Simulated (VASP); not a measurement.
Here is a VASP 6.6.1 calculation.

Contents of INCAR:

```
PREC     = Accurate       # precision mode
ENCUT    = 520            # plane-wave cutoff, eV
EDIFF    = 1E-7           # SCF threshold, eV
ISMEAR   = 0              # smearing method
SIGMA    = 0.1            # smearing width, eV
LREAL    = False          # projectors in reciprocal space
LASPH    = True           # aspherical terms in the spheres
NELM     = 100            # most SCF steps
ALGO     = Normal         # electronic algorithm
ISIF     = 2              # what is computed and relaxed
LWAVE    = False          # write WAVECAR
LCHARG   = False          # write CHGCAR
GGA      = PE             # functional
NBANDS   = 19             # bands
```

File KPOINTS:

```
Automatic mesh
0
Gamma
  12 12 8
```

File POSCAR:

```
MgMoH4
1.0
    3.0919198677      0.0000000000      0.0000000000
    0.0000000000      3.0919198677      0.0000000000
    0.0000000000      0.0000000000      4.3730876051
Mg H Mo
1 4 1
Direct
    0.5000000000      0.5000000000      0.5000000000
    0.5000000000      0.0000000000      0.2318692792
    0.0000000000      0.5000000000      0.7681307208
    0.5000000000      0.0000000000      0.7681307208
    0.0000000000      0.5000000000      0.2318692792
    0.0000000000      0.0000000000      0.0000000000
```

Potentials or basis: VASP PAW PBE potentials, release 64 (Mg, H, Mo_sv).

The run is started by

```console
$ cat potpaw_PBE.64/Mg/POTCAR potpaw_PBE.64/H/POTCAR potpaw_PBE.64/Mo_sv/POTCAR > POTCAR
$ mpirun -np 1 vasp_std > vasp.out
```

**Question.** What does it give for the pressure?

**Answer.** 13.0 GPa.

**Question.** What does it give for the band gap on the k mesh?

**Answer.** Zero (bands 10 and 11 overlap by 0.86 eV).

Forces on the atoms (eV/Å):
```
Mg   0.000  0.000  0.000
H    0.000  0.000  0.010
H    0.000  0.000 -0.010
H    0.000  0.000 -0.010
H    0.000  0.000  0.010
Mo   0.000  0.000  0.000
```

Caveat: the cell stands under pressure.

The PBE single point behind this (6 atoms in its input) took 49 s (wall time) on one MPI rank of Intel Xeon Platinum 8488C (Sapphire Rapids). The host was shared, so the time is rough.
